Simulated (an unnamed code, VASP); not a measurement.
# LaNb2: VASP beside the unnamed code

```
La Nb
1.0
     0.00000    4.04806    4.04806
     4.04806    0.00000    4.04806
     4.04806    4.04806    0.00000
La Nb
2 4
Cartesian
  1.0120 1.0120 1.0120
  -1.0120 -1.0120 -1.0120
  4.0481 4.0481 4.0481
  2.0240 2.0240 4.0481
  2.0240 4.0481 2.0240
  4.0481 2.0240 2.0240
```

Alike in both runs: functional PBEsol; k mesh 7 × 7 × 7; occupations fermi-dirac, width 0.05 eV; no spin polarisation.

The unnamed code relaxed the structure, and its values are those at the end. VASP's run is a single point on that final structure, the one shown.

|  | VASP | unnamed code |
| --- | --- | --- |
| version | VASP 6.6.1 | unnamed code |
| potentials or method | VASP PAW PBE potentials, release 64 (La, Nb_sv) | PAW with the unnamed code's default frozen-core files, scalar-relativistic |
| plane-wave cutoff (eV) | 520 | 420 |
| valence electrons in the cell | 74 | 74 |

VASP gave:

| Property | Result |
| --- | --- |
| pressure (GPa) | -0.1 |

Task: Which values does the unnamed code return?

Result: Pressure (GPa): 0.0.

VASP's potentials were made for PBE, not for PBEsol. With one functional, cell and mesh, what is left measures potentials, basis and numerics.

Neither program's run includes spin-orbit coupling.

How long it took:

- unnamed code: 15 s of wall time on 2 threads of an Intel Xeon Platinum 8488C (Sapphire Rapids), started by `dft run input.yaml --threads 2 --pin off --max-ram 5120MiB --backend cpu --events-out ev --progress --plain --runs-dir out`.

Each run was timed once on a shared host, so it is rough. The unnamed code's time covers its whole relaxation, of 5 steps. The unnamed code was a development build. These times show the scale of the cost.
